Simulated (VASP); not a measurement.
# Na4AgS3 (P4/mmm) in VASP: single point with PBE

Aim: the single point of Na4AgS3 with PBE.

Program: VASP 6.6.1. These are calculated values, not measurements. Logs are shortened: lines on timing, memory, paths and dates and some standing lists are left out, and cuts for length are marked.

## Step 1: The cell of the first run

It takes space group P4/mmm (No. 123, tetragonal). The conventional cell has a = 5.346 Å, b = 5.346 Å, c = 6.358 Å, α = 90.00°, β = 90.00°, γ = 90.00°. Within 3.6 Å of Na (site symmetry 2mm) lie 4 S at 2.75 to 3.05 Å and 2 Na at 2.93 to 3.42 Å and 2 Ag at 3.17 Å. Within 4.2 Å of Ag (site symmetry 4/mmm) lie 8 Na at 3.17 Å and 10 S at 3.18 to 3.93 Å. Within 2.8 Å of S (site symmetry 4mm) lie 1 S at 2.13 Å and 4 Na at 2.75 Å. S (site symmetry 4/mmm) has 8 Na at 3.05 Å and 2 Ag at 3.18 Å within 4.0 Å.

The cell was generated, and may not be a known phase.

## Step 2: Single point, PBE

Input file INCAR:

```
SYSTEM = Na4AgS3
PREC = Accurate ; ENCUT = 500
EDIFF = 1E-6 ; ISMEAR = 0
SIGMA = 0.15 ; LREAL = .False.
LASPH = .True. ; NELM = 120
ALGO = Normal ; ISIF = 2
LWAVE = .False. ; LCHARG = .False.
GGA = PE ; NBANDS = 38
GGA_COMPAT = .False.
```

Input file KPOINTS:

```
Automatic mesh
0
Gamma
  3 3 2
  0 0 0
```

Input file POSCAR:

```
Na4AgS3
1.0
    5.3457853848      0.0000000000      0.0000000000
    0.0000000000      5.3457853848      0.0000000000
    0.0000000000      0.0000000000      6.3582222371
Na Ag S
4 1 3
Direct
    0.5000000000      0.0000000000      0.2307383095
    0.0000000000      0.5000000000      0.7692616905
    0.5000000000      0.0000000000      0.7692616905
    0.0000000000      0.5000000000      0.2307383095
    0.5000000000      0.5000000000      0.5000000000
    0.0000000000      0.0000000000      0.3325655668
    0.0000000000      0.0000000000      0.6674344332
    0.5000000000      0.5000000000      0.0000000000
```

Potentials or basis: VASP PAW PBE potentials, release 64 (Na_pv, Ag, S).

Run with:

```
> cat potpaw_PBE.64/Na_pv/POTCAR potpaw_PBE.64/Ag/POTCAR potpaw_PBE.64/S/POTCAR > POTCAR
> mpirun -np 1 vasp_std > vasp.out
```

OUTCAR:

```text
SYSTEM = Na4AgS3
   PREC = Accurate
   ENCUT = 500
   EDIFF = 1E-6
   ISMEAR = 0
   LREAL = .False.
   LASPH = .True.
   NELM = 120
   ISIF = 2
   GGA = PE

 ion  position               nearest neighbor table
   1  0.500  0.000  0.231-   6 2.75   6 2.75   5 3.17   5 3.17
   2  0.000  0.500  0.769-   7 2.75   7 2.75   5 3.17   5 3.17
   3  0.500  0.000  0.769-   7 2.75   7 2.75   5 3.17   5 3.17
   4  0.000  0.500  0.231-   6 2.75   6 2.75   5 3.17   5 3.17
   5  0.500  0.500  0.500-   1 3.17   2 3.17   3 3.17   4 3.17   1 3.17   3 3.17   2 3.17   4 3.17
                             8 3.18   8 3.18
   6  0.000  0.000  0.333-   7 2.13   4 2.75   1 2.75   4 2.75   1 2.75
   7  0.000  0.000  0.667-   6 2.13   3 2.75   2 2.75   2 2.75   3 2.75
   8  0.500  0.500  0.000-   5 3.18   5 3.18

  LATTYP: Found a simple tetragonal cell.
 ALAT       =     5.3457853848
 C/A-ratio  =     1.1893897303

  Lattice vectors:

 A1 = (   5.3457853848,   0.0000000000,   0.0000000000)
 A2 = (   0.0000000000,   5.3457853848,   0.0000000000)
 A3 = (   0.0000000000,   0.0000000000,   6.3582222371)

Analysis of symmetry for initial positions (statically):
=====================================================================
 Subroutine PRICEL returns:
 Original cell was already a primitive cell.

 Routine SETGRP: Setting up the symmetry group for a
 simple tetragonal supercell.

 Subroutine GETGRP returns: Found 16 space group operations
 (whereof 16 operations were pure point group operations)
 out of a pool of 16 trial point group operations.

The static configuration has the point symmetry D_4h.

Analysis of symmetry for dynamics (positions and initial velocities):
=====================================================================
 Subroutine PRICEL returns:
 Original cell was already a primitive cell.

 Routine SETGRP: Setting up the symmetry group for a
 simple tetragonal supercell.

 Subroutine GETGRP returns: Found 16 space group operations
 (whereof 16 operations were pure point group operations)
 out of a pool of 16 trial point group operations.

The dynamic configuration has the point symmetry D_4h.

 Subroutine INISYM returns: Found 16 space group operations
 (whereof 16 operations are pure point group operations),
 and found     1 'primitive' translations

----------------------------------------------------------------------------------------

                                     Primitive cell

  volume of cell :     181.7016

  direct lattice vectors                    reciprocal lattice vectors
     5.345785385  0.000000000  0.000000000     0.187063252  0.000000000  0.000000000
     0.000000000  5.345785385  0.000000000     0.000000000  0.187063252  0.000000000
     0.000000000  0.000000000  6.358222237     0.000000000  0.000000000  0.157276667

  length of vectors
     5.345785385  5.345785385  6.358222237     0.187063252  0.187063252  0.157276667

  position of ions in fractional coordinates (direct lattice)
     0.500000000  0.000000000  0.230738309
     0.000000000  0.500000000  0.769261691
     0.500000000  0.000000000  0.769261691
     0.000000000  0.500000000  0.230738309
     0.500000000  0.500000000  0.500000000
     0.000000000  0.000000000  0.332565567
     0.000000000  0.000000000  0.667434433
     0.500000000  0.500000000  0.000000000

  ion indices of the primitive-cell ions
   primitive index   ion index
                 1           1
                 2           2
                 3           3
                 4           4
                 5           5
                 6           6
                 7           7
                 8           8

----------------------------------------------------------------------------------------

 KPOINTS: Automatic mesh

Automatic generation of k-mesh.
 Grid dimensions read from file:
 generate k-points for:    3    3    2

 Generating k-lattice:

  Cartesian coordinates                     Fractional coordinates (reciprocal lattice)
     0.062354417  0.000000000  0.000000000     0.333333333  0.000000000  0.000000000
     0.000000000  0.062354417  0.000000000     0.000000000  0.333333333  0.000000000
     0.000000000  0.000000000  0.078638333     0.000000000  0.000000000  0.500000000

  Length of vectors
     0.062354417  0.062354417  0.078638333

  Shift w.r.t. Gamma in fractional coordinates (k-lattice)
     0.000000000  0.000000000  0.000000000

 Subroutine IBZKPT returns following result:
 ===========================================

 Found      6 irreducible k-points:

 Following reciprocal coordinates:
            Coordinates               Weight
  0.000000  0.000000  0.000000      1.000000
  0.333333  0.000000  0.000000      4.000000
  0.333333  0.333333  0.000000      4.000000
  0.000000  0.000000  0.500000      1.000000
  0.333333  0.000000  0.500000      4.000000
  0.333333  0.333333  0.500000      4.000000
   k-points           NKPTS =      6   k-points in BZ     NKDIM =      6   number of bands    NBANDS=     38
   number of dos      NEDOS =    301   number of ions     NIONS =      8
   total plane-waves  NPLWV =  76800
   dimension x,y,z NGX =    40 NGY =   40 NGZ =   48
   dimension x,y,z NGXF=    80 NGYF=   80 NGZF=   96
   ions per type =               4   1   3
   NGX,Y,Z   is equivalent  to a cutoff of  12.44, 12.44, 12.55 a.u.
   NGXF,Y,Z  is equivalent  to a cutoff of  24.88, 24.88, 25.10 a.u.
 SYSTEM =  Na4AgS3
   PREC   = accura    normal or accurate (medium, high low for compatibility)
   ISTART =      0    job   : 0-new  1-cont  2-samecut
   ICHARG =      2    charge: 1-file 2-atom 10-const
   ISPIN  =      1    spin polarized calculation?
   LNONCOLLINEAR =      F non collinear calculations
   LSORBIT =      F    spin-orbit coupling
   LASPH  =      T    aspherical Exc in radial PAW
   ENCUT  =  500.0 eV  36.75 Ry    6.06 a.u.   9.75  9.75 11.59*2*pi/ulx,y,z
   NELM   =    120;   NELMIN=  2; NELMDL= -5     # of ELM steps
   EDIFF  = 0.1E-05   stopping-criterion for ELM
   LREAL  =      F    real-space projection
   EDIFFG = 0.1E-04   stopping-criterion for IOM
   NSW    =      0    number of steps for IOM
   IBRION =     -1    ionic relax: 0-MD 1-quasi-New 2-CG
   NFREE  =      0    steps in history (QN), initial steepest desc. (CG)
   ISIF   =      2    stress and relaxation
   ISYM   =      2    0-nonsym 1-usesym 2-fastsym
   POTIM  = 0.5000    time-step for ionic-motion
   TEBEG  =    0.0;   TEEND  =   0.0 temperature during run
   PSTRESS=    0.0 pullay stress
   NELECT =      57.0000    total number of electrons
   NUPDOWN=      -1.0000    fix difference up-down
   EMIN   =  10.00;   EMAX   =-10.00  energy-range for DOS
   EFERMI =   0.00;   METHOD = LEGACY
   ISMEAR =     0;   SIGMA  =   0.15  broadening in eV -4-tet -1-fermi 0-gaus
   EFERMI_NEDOS =   21; number of points for ismear=-14 and -15
   IALGO  =     38    algorithm
   IMIX   =      4    mixing-type and parameters
     AMIX     =   0.40;   BMIX     =  1.00
     AMIX_MAG =   1.60;   BMIX_MAG =  1.00
  volume/ion in A,a.u.               =      22.71       153.27
  Fermi-wavevector in a.u.,A,eV,Ry     =   1.112364  2.102063 16.835214  1.237353
  Thomas-Fermi vector in A             =   2.248937
   LORBIT       =      0    0 simple, 1 ext, 2 COOP (PROOUT), +10 PAW based schemes
   GGA     = PE    functional components
   LHFCALC =     F    Hartree Fock is set to
   AEXX    =    0.0000 exact exchange contribution
   IVDW    =     0    specifies the selected vdW correction
   LEPSILON=     F    determine dielectric tensor
   LRPA    =     F    only Hartree local field effects (RPA)
 non-spin polarized calculation
 Gauss-broadening in eV      SIGMA  =   0.15
  energy-cutoff  :      500.00
  volume of cell :      181.70
 maximum number of plane-waves:      4648
 NGX is ok and might be reduce to    40

 number of electron      56.9999930 magnetization

 Free energy of the ion-electron system (eV)
  ---------------------------------------------------
  ext. energy  EPLUGINS =         0.00000000
  ---------------------------------------------------
  free energy    TOTEN  =       -24.87763968 eV

  energy without entropy =      -24.87763968  energy(sigma->0) =      -24.87763968

 E-fermi :   2.6070     XC(G=0):  -8.4608

 val. band max:        1.9946182205   @ k =   0.3333   0.0000   0.0000
 cond. band min:       3.1944565962   @ k =   0.0000   0.0000   0.5000
 fundamental gap:      1.1998383757
 Fermi energy:         2.6070064644

 k-point     1 :       0.0000    0.0000    0.0000
  band No.  band energies     occupation
      1     -21.4114      2.00000
      2     -21.4052      2.00000
      3     -21.2982      2.00000
      4     -21.2955      2.00000
      5     -21.2641      2.00000
      6     -21.2641      2.00000
[... 30 lines left out ...]
     37       8.3197      0.00000
     38       8.5878      0.00000

 k-point     2 :       0.3333    0.0000    0.0000
  band No.  band energies     occupation
      1     -21.4097      2.00000
      2     -21.4066      2.00000
      3     -21.2975      2.00000
      4     -21.2962      2.00000
      5     -21.2620      2.00000
      6     -21.2609      2.00000
[... 30 lines left out ...]
     37       8.1675      0.00000
     38       9.0663      0.00000

 k-point     3 :       0.3333    0.3333    0.0000
  band No.  band energies     occupation
      1     -21.4087      2.00000
      2     -21.4071      2.00000
      3     -21.2972      2.00000
      4     -21.2965      2.00000
      5     -21.2696      2.00000
      6     -21.2592      2.00000
[... 30 lines left out ...]
     37       8.6032      0.00000
     38       9.1992      0.00000

 k-point     4 :       0.0000    0.0000    0.5000
  band No.  band energies     occupation
      1     -21.3879      2.00000
      2     -21.3832      2.00000
      3     -21.3221      2.00000
      4     -21.3180      2.00000
      5     -21.2614      2.00000
      6     -21.2614      2.00000
[... 30 lines left out ...]
     37       9.0460      0.00000
     38       9.1815      0.00000

 k-point     5 :       0.3333    0.0000    0.5000
  band No.  band energies     occupation
      1     -21.3867      2.00000
      2     -21.3843      2.00000
      3     -21.3209      2.00000
      4     -21.3188      2.00000
      5     -21.2591      2.00000
      6     -21.2584      2.00000
[... 30 lines left out ...]
     37       8.7352      0.00000
     38       9.9032      0.00000

 k-point     6 :       0.3333    0.3333    0.5000
  band No.  band energies     occupation
      1     -21.3860      2.00000
      2     -21.3848      2.00000
      3     -21.3202      2.00000
      4     -21.3192      2.00000
      5     -21.2665      2.00000
      6     -21.2563      2.00000
[... 30 lines left out ...]
     37       9.0347      0.00000
     38       9.4415      0.00000

------------------------ aborting loop because EDIFF is reached ----------------------------------------

  FORCE on cell =-STRESS in cart. coord.  units (eV):
  Direction    XX          YY          ZZ          XY          YZ          ZX
  --------------------------------------------------------------------------------------
  -------------------------------------------------------------------------------------
  Total        0.2698985      0.2698985     -0.3063606      0.0000000     -0.0000000      0.0000000
  in kB        2.3798653      2.3798653     -2.7013742      0.0000000     -0.0000000      0.0000000
  external PRESSURE =       0.6861188 kB  Pullay stress =       0.0000000 kB

 VOLUME and BASIS-vectors are now :
 -----------------------------------------------------------------------------
  energy-cutoff  :      500.00
  volume of cell :      181.70
      direct lattice vectors                 reciprocal lattice vectors
     5.345785385  0.000000000  0.000000000     0.187063252  0.000000000  0.000000000
     0.000000000  5.345785385  0.000000000     0.000000000  0.187063252  0.000000000
     0.000000000  0.000000000  6.358222237     0.000000000  0.000000000  0.157276667

 POSITION                                       TOTAL-FORCE (eV/Angst)
 -----------------------------------------------------------------------------------
      2.67289      0.00000      1.46709        -0.000000     -0.000000      0.002187
      0.00000      2.67289      4.89114         0.000000      0.000000     -0.002187
      2.67289      0.00000      4.89114         0.000000     -0.000000     -0.002187
      0.00000      2.67289      1.46709        -0.000000      0.000000      0.002187
      2.67289      2.67289      3.17911         0.000000     -0.000000      0.000000
      0.00000      0.00000      2.11453         0.000000     -0.000000      0.087990
      0.00000      0.00000      4.24370         0.000000     -0.000000     -0.087990
      2.67289      2.67289      0.00000         0.000000     -0.000000      0.000000
 -----------------------------------------------------------------------------------
    total drift:                               -0.000000      0.000000      0.000000

  FREE ENERGIE OF THE ION-ELECTRON SYSTEM (eV)
  ---------------------------------------------------
  free  energy   TOTEN  =       -24.8776396834 eV

  energy  without entropy=      -24.8776396813  energy(sigma->0) =      -24.87763968
```

Wall time 36 s (1 thread of Intel Xeon 8481C, shared host); peak memory 0.26 GiB.

What came out:

* Free energy: -24.8776 eV
* Pressure: 0.1 GPa
* Largest force: 0.088 eV/Å
* Band gap on the k mesh: zero (an odd number of electrons rules out a gap without spin polarisation)

Forces on the atoms (eV/Å):
```
Na   0.000  0.000  0.002
Na   0.000  0.000 -0.002
Na   0.000  0.000 -0.002
Na   0.000  0.000  0.002
Ag   0.000  0.000  0.000
S    0.000  0.000  0.088
S    0.000  0.000 -0.088
S    0.000  0.000  0.000
```

Levels at points of the mesh, in eV from the Fermi level:
| k point | band 24 | band 25 | band 26 | band 27 | band 28 | band 29 | band 30 | band 31 | band 32 | band 33 |
| --- | --- | --- | --- | --- | --- | --- | --- | --- | --- | --- |
| (0.00, 0.00, 0.00) | -2.49 | -1.89 | -1.89 | -1.61 | -1.02 | -1.02 | 2.90 | 2.98 | 3.02 | 4.44 |
| (0.00, 0.00, 0.50) | -3.01 | -2.07 | -2.07 | -0.89 | -0.89 | 0.59 | 0.68 | 2.87 | 3.86 | 3.89 |

Caveat: the k points lie up to 0.49 Å⁻¹ apart, too coarse for converged energies and pressures of a metal.

The gap in the log of VASP goes by the Fermi energy; the results here count the filled bands.